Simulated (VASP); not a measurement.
# Si7AsO16 (a cell with a defect) in VASP: single point with PBE

Aim: the single point of Si7AsO16 (a cell with a defect) with PBE.

Program: VASP 6.6.1. These are calculated values, not measurements. Logs are shortened: lines on timing, memory, paths and dates and some standing lists are left out, and cuts for length are marked.

**1. The cell of the first run**

The cell holds a defect, 24 atoms: a = 8.726 Å, b = 8.726 Å, c = 7.186 Å, α = 65.69°, β = 65.69°, γ = 48.63°.

**2. Single point, PBE**

Contents of INCAR:

```
SYSTEM = Si7AsO16
PREC = Accurate
ENCUT = 520
EDIFF = 1E-6
ISMEAR = 0
SIGMA = 0.01
LREAL = .False.
LASPH = .True.
NELM = 120
ALGO = Normal
ISIF = 2
LWAVE = .False.
LCHARG = .True.
GGA = PE
LELF = .True.
LVHAR = .True.
NBANDS = 82
NELECT = 130.0
GGA_COMPAT = .False.
```

Contents of KPOINTS:

```
Automatic mesh
0
Gamma
  1 1 1
  0.25 0.25 0.25
```

Contents of POSCAR:

```
Si7AsO16
1.0
    0.0000000000      5.0813926894      7.0944098913
    5.0813926894      0.0000000000      7.0944098913
    5.0813926894      5.0813926894      0.0000000000
Si As O
7 1 16
Direct
    0.2388042887      0.2638675571      0.4497241925
    0.7553136128      0.7411293756      0.9555888040
    0.0772162736      0.6788081576      0.1196693962
    0.5843535276      0.1391952526      0.6394611000
    0.4092987938      0.8651798446      0.3673608395
    0.9226839521      0.3234336350      0.8799461916
   -0.0002787931      0.0009302466      0.3024111089
    0.5054439410      0.4975750399      0.7444397909
    0.0913206351      0.2334418927      0.6706399540
    0.5799683898      0.7542490528      0.1659114215
    0.4896381032      0.2567763596      0.8232577707
    0.9833561732      0.8523120834      0.2446409527
    0.4201877658      0.2452145166      0.4924736678
    0.9045875695      0.7729412062      0.9921420681
    0.2077033886      0.8693220820      0.3951980022
    0.7038789518      0.3738419440      0.8930166775
    0.0189804098      0.1543608639      0.0851437007
    0.4952132546      0.7582297800      0.5775649478
    0.3317888597      0.1057859687      0.3058365615
    0.9030425324      0.5182268665      0.8892285810
    0.2967477857      0.6214138024      0.9617532084
    0.7910637141      0.1274870145      0.4742684565
    0.0912714146      0.4892142818      0.3102188602
    0.6557020014      0.9019306683      0.7509175331
```

Potentials or basis: VASP PAW PBE potentials, release 64 (Si, As, O).

On the command line:

```bash
> cat potpaw_PBE.64/Si/POTCAR potpaw_PBE.64/As/POTCAR potpaw_PBE.64/O/POTCAR > POTCAR
> mpirun -np 1 vasp_std > vasp.out
```

OUTCAR:

```text
SYSTEM = Si7AsO16
   PREC = Accurate
   ENCUT = 520
   EDIFF = 1E-6
   ISMEAR = 0
   LREAL = .False.
   LASPH = .True.
   NELM = 120
   ISIF = 2
   GGA = PE
   NELECT = 130.0

 ion  position               nearest neighbor table
   1  0.239  0.264  0.450-  23 1.62  19 1.62  13 1.63   9 1.63   5 2.97   3 3.11   6 3.14
   2  0.755  0.741  0.956-  20 1.62  24 1.62  10 1.63  14 1.63   4 2.98   6 3.11   3 3.12
   3  0.077  0.679  0.120-  21 1.62  23 1.62  12 1.63  14 1.63   1 3.11   2 3.12   7 3.14
   4  0.584  0.139  0.639-  11 1.61  24 1.63  13 1.65  22 1.66   2 2.98   7 3.14
   5  0.409  0.865  0.367-  18 1.60  19 1.63  10 1.65  15 1.66   1 2.97   7 3.12
   6  0.923  0.323  0.880-  20 1.62  16 1.62  17 1.63   9 1.63   2 3.11   7 3.12   1 3.14
   7  1.000  0.001  0.302-  12 1.62  17 1.62  15 1.63  22 1.64   5 3.12   6 3.12   4 3.14   3 3.14

   8  0.505  0.498  0.744-  21 1.84  16 1.85  11 2.02  18 2.05
   9  0.091  0.233  0.671-   6 1.63   1 1.63
  10  0.580  0.754  0.166-   2 1.63   5 1.65
  11  0.490  0.257  0.823-   4 1.61   8 2.02
  12  0.983  0.852  0.245-   7 1.62   3 1.63
  13  0.420  0.245  0.492-   1 1.63   4 1.65
  14  0.905  0.773  0.992-   2 1.63   3 1.63
[... 8 lines left out ...]
  23  0.091  0.489  0.310-   1 1.62   3 1.62
  24  0.656  0.902  0.751-   2 1.62   4 1.63

  LATTYP: Found a body centered tetragonal cell.
 ALAT       =     7.1861744571
 C/A-ratio  =     1.9744608021

  Lattice vectors:

 A1 = (  -5.0813926894,   0.0000000000,   7.0944098913)
 A2 = (   5.0813926894,   0.0000000000,   7.0944098913)
 A3 = (   0.0000000000,   5.0813926894,  -7.0944098913)

Analysis of symmetry for initial positions (statically):
=====================================================================
 Subroutine PRICEL returns:
 Original cell was already a primitive cell.

 Routine SETGRP: Setting up the symmetry group for a
 body centered tetragonal supercell.

 Subroutine GETGRP returns: Found  1 space group operations
 (whereof  1 operations were pure point group operations)
 out of a pool of 16 trial point group operations.

The static configuration has the point symmetry C_1 .

Analysis of symmetry for dynamics (positions and initial velocities):
=====================================================================
 Subroutine PRICEL returns:
 Original cell was already a primitive cell.

 Routine SETGRP: Setting up the symmetry group for a
 body centered tetragonal supercell.

[... 132 lines left out ...]
   NFREE  =      0    steps in history (QN), initial steepest desc. (CG)
   ISIF   =      2    stress and relaxation
   ISYM   =      2    0-nonsym 1-usesym 2-fastsym
   POTIM  = 0.5000    time-step for ionic-motion
   TEBEG  =    0.0;   TEEND  =   0.0 temperature during run
   PSTRESS=    0.0 pullay stress
   NELECT =     130.0000    total number of electrons
   NUPDOWN=      -1.0000    fix difference up-down
   EMIN   =  10.00;   EMAX   =-10.00  energy-range for DOS
   EFERMI =   0.00;   METHOD = LEGACY
   ISMEAR =     0;   SIGMA  =   0.01  broadening in eV -4-tet -1-fermi 0-gaus
   EFERMI_NEDOS =   21; number of points for ismear=-14 and -15
   IALGO  =     38    algorithm
   IMIX   =      4    mixing-type and parameters
     AMIX     =   0.40;   BMIX     =  1.00
     AMIX_MAG =   1.60;   BMIX_MAG =  1.00
  volume/ion in A,a.u.               =      15.27       103.01
  Fermi-wavevector in a.u.,A,eV,Ry     =   1.159005  2.190202 18.276609  1.343293
  Thomas-Fermi vector in A             =   2.295602
   LORBIT       =      0    0 simple, 1 ext, 2 COOP (PROOUT), +10 PAW based schemes
   GGA     = PE    functional components
   LHFCALC =     F    Hartree Fock is set to
   AEXX    =    0.0000 exact exchange contribution
   IVDW    =     0    specifies the selected vdW correction
   LEPSILON=     F    determine dielectric tensor
   LRPA    =     F    only Hartree local field effects (RPA)
 non-spin polarized calculation
 Gauss-broadening in eV      SIGMA  =   0.01
  energy-cutoff  :      520.00
  volume of cell :      366.36
 maximum number of plane-waves:      9873
 NGX is ok and might be reduce to    70

 number of electron     130.0000008 magnetization

 Free energy of the ion-electron system (eV)
  ---------------------------------------------------
  ext. energy  EPLUGINS =         0.00000000
  ---------------------------------------------------
  free energy    TOTEN  =      -180.32636117 eV

  energy without entropy =     -180.32636117  energy(sigma->0) =     -180.32636117

 E-fermi :   1.7934     XC(G=0):  -8.3034

 val. band max:        1.7460855312   @ k =   0.0000   0.2500   0.0000
 cond. band min:       5.4915303327   @ k =   0.2500   0.0000   0.0000
 fundamental gap:      3.7454448016
 Fermi energy:         1.7933833579

 k-point     1 :       0.2500    0.2500    0.2500
  band No.  band energies     occupation
      1     -19.4949      2.00000
      2     -19.0229      2.00000
      3     -18.9013      2.00000
      4     -18.6495      2.00000
      5     -18.4733      2.00000
      6     -18.3762      2.00000
[... 309 lines left out ...]
     76       9.0067      0.00000
     77       9.1569      0.00000
 [bands above 77 left out]

------------------------ aborting loop because EDIFF is reached ----------------------------------------

  FORCE on cell =-STRESS in cart. coord.  units (eV):
  Direction    XX          YY          ZZ          XY          YZ          ZX
  --------------------------------------------------------------------------------------
  -------------------------------------------------------------------------------------
  Total        6.6671060      7.6609628     13.5209751     -4.3522571     -5.9466289      6.9485948
  in kB       29.1565513     33.5028803     59.1298539    -19.0332668    -26.0057649     30.3875566
  external PRESSURE =      40.5964285 kB  Pullay stress =       0.0000000 kB

 VOLUME and BASIS-vectors are now :
 -----------------------------------------------------------------------------
  energy-cutoff  :      520.00
  volume of cell :      366.36
      direct lattice vectors                 reciprocal lattice vectors
     0.000000000  5.081392689  7.094409891    -0.098398221  0.098398221  0.070478025
     5.081392689  0.000000000  7.094409891     0.098398221 -0.098398221  0.070478025
     5.081392689  5.081392689  0.000000000     0.098398221  0.098398221 -0.070478025

 POSITION                                       TOTAL-FORCE (eV/Angst)
 -----------------------------------------------------------------------------------
      3.62604      3.49868      3.56616         0.004210     -0.007574      0.000409
      8.62169      8.69377     10.61638        -0.019150      0.004237     -0.010447
      4.05738      1.00045      5.36355         0.047595     -0.023876     -0.009437
      3.95666      6.21868      5.13315        -0.019883     -0.055164      0.018919
      6.26302      3.94651      9.04167        -0.063026     -0.066562     -0.020061
      6.11485      9.15987      8.84047        -0.005536      0.046511      0.034376
[... 16 lines left out ...]
      4.06223      2.04013      4.11820        -0.015310      0.006713      0.020081
      8.39877      7.14759     11.05048         0.003234     -0.015051      0.000252
 -----------------------------------------------------------------------------------
    total drift:                               -0.000607     -0.001196      0.000275

  FREE ENERGIE OF THE ION-ELECTRON SYSTEM (eV)
  ---------------------------------------------------
  free  energy   TOTEN  =      -180.3263611694 eV

  energy  without entropy=     -180.3263611694  energy(sigma->0) =     -180.32636117
```

OSZICAR:

```text
N       E                     dE             d eps       ncg     rms          rms(c)
DAV:   1     0.895180163396E+03    0.89518E+03   -0.66314E+04   664   0.143E+03
DAV:   2    -0.128965235600E+03   -0.10241E+04   -0.10004E+04   848   0.329E+02
DAV:   3    -0.206391267335E+03   -0.77426E+02   -0.77070E+02   768   0.988E+01
DAV:   4    -0.207681255979E+03   -0.12900E+01   -0.12858E+01   800   0.136E+01
DAV:   5    -0.207712546576E+03   -0.31291E-01   -0.31251E-01   792   0.203E+00    0.401E+01
DAV:   6    -0.180304458234E+03    0.27408E+02   -0.11914E+02   752   0.368E+01    0.185E+01
DAV:   7    -0.180336251874E+03   -0.31794E-01   -0.38398E+00   800   0.678E+00    0.740E+00
DAV:   8    -0.180298614234E+03    0.37638E-01   -0.32863E-01   800   0.252E+00    0.268E+00
DAV:   9    -0.180318955868E+03   -0.20342E-01   -0.96625E-02   784   0.157E+00    0.503E-01
DAV:  10    -0.180323192167E+03   -0.42363E-02   -0.84029E-03   784   0.397E-01    0.346E-01
DAV:  11    -0.180325977532E+03   -0.27854E-02   -0.70733E-03   744   0.361E-01    0.145E-01
DAV:  12    -0.180326195238E+03   -0.21771E-03   -0.86655E-04   832   0.156E-01    0.533E-02
DAV:  13    -0.180326339565E+03   -0.14433E-03   -0.37614E-04   736   0.854E-02    0.210E-02
DAV:  14    -0.180326353638E+03   -0.14073E-04   -0.25281E-05   832   0.264E-02    0.137E-02
DAV:  15    -0.180326360425E+03   -0.67868E-05   -0.12683E-05   736   0.162E-02    0.630E-03
DAV:  16    -0.180326361169E+03   -0.74446E-06   -0.96802E-07   544   0.636E-03
   1 F= -.18032636E+03 E0= -.18032636E+03  d E =-.271538E-12
```

Wall time 3.6 min (1 thread of Intel Xeon (Emerald Rapids), shared host); peak memory 0.63 GiB.

What came out:

| Property | Result |
| --- | --- |
| Free energy | -180.3264 eV |
| Largest force | 0.180 eV/Å |

Forces in eV/Å, atoms in the order of the input:
```
Si   0.004 -0.008  0.000
Si  -0.019  0.004 -0.010
Si   0.048 -0.024 -0.009
Si  -0.020 -0.055  0.019
Si  -0.063 -0.067 -0.020
Si  -0.006  0.047  0.034
Si   0.003  0.022 -0.010
As  -0.126 -0.129  0.000
O    0.006 -0.011  0.006
O    0.015  0.002  0.014
O    0.031  0.023 -0.027
O   -0.007  0.010  0.009
O    0.008  0.005 -0.016
O   -0.005  0.011 -0.014
O    0.008  0.016  0.013
O    0.033  0.062  0.007
O   -0.014 -0.007 -0.015
O    0.034  0.099  0.020
O    0.013 -0.003 -0.001
O   -0.004 -0.002 -0.002
O    0.080  0.020 -0.007
O   -0.006 -0.005 -0.011
O   -0.015  0.007  0.020
O    0.003 -0.015  0.000
```

Levels at points of the mesh, in eV from the Fermi level:
```
           k point  band 62  band 63  band 64  band 65  band 66  band 67  band 68  band 69
(0.25, 0.25, 0.25)    -2.22    -1.83    -1.73    -0.07     3.85     3.97     4.59     5.63
```

Caveat: the cell carries a net charge on a neutralising background, which shifts energy and pressure; the cell is charged against a uniform background, so pressure and absolute levels hang on convention.
